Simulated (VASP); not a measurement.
B2Pd3Pt:

```
B Pd Pt
1.0
     4.70000    0.00000    0.00000
     0.00000    3.10000    0.00000
     0.00000    0.00000    5.15000
B Pd Pt
2 3 1
Direct
  0.00000 0.00000 0.00000
  0.50000 0.50000 0.50000
  0.24000 0.50000 0.84000
  0.76000 0.50000 0.16000
  0.74000 0.00000 0.66000
  0.26000 0.00000 0.34000
```

- Program: VASP 6.6.1
- Task: relaxation of cell and atoms
- Functional: PBE
- Potentials or basis: VASP PAW PBE potentials, release 64 (B, Pd_sv_GW, Pt_sv_GW)
- Cutoff: 630 eV
- k mesh: 4 × 5 × 3
- Occupations: gaussian, width 0.2 eV
- Spin: no spin polarisation

At the start: pressure 9.1 GPa; volume 12.51 Å³/atom.

Problem. Where does the relaxation end?

Solution. Over 6 steps the energy falls by 19.9 meV/atom and the volume is 13.00 Å³/atom (+3.9 %); space group Pm (No. 6, to 0.1 Å) before and after.

The path:
```
step  energy change (eV)  largest force (eV/Å)  pressure (GPa)  volume (Å³)
   1              0.0000                0.6437            9.10        75.04
   2              0.0753                0.3841          -11.31        83.01
   3             -0.1016                0.3873           -0.79        78.33
   4             -0.1016                0.3876           -0.64        78.26
   5             -0.1173                0.1404           -0.10        78.09
   6             -0.1196                0.0779            0.24        77.99
```

Final structure:
```
B Pd Pt
1.0
     4.73154    0.00000   -0.04376
     0.00000    3.17370    0.00000
    -0.04791    0.00000    5.19411
B Pd Pt
2 3 1
Direct
  0.00229 0.00000 0.00323
  0.49336 0.50000 0.49663
  0.24170 0.50000 0.83960
  0.75706 0.50000 0.15859
  0.74584 0.00000 0.66258
  0.25975 0.00000 0.33937
```

Caveat: the k points lie up to 0.40 Å⁻¹ apart in the final cell, too coarse for converged energies and pressures of a metal; the relaxation stopped at a loose force limit of 0.08 eV/Å, so its end isn't a converged minimum.

Run time: the PBE cell relaxation behind this (6 atoms in its input) took 7.1 min (wall time) on one MPI rank of Intel Xeon 6975P-C (Granite Rapids). Launch command: `mpirun -np 1 vasp_std > vasp.out`. The host was shared with other jobs.
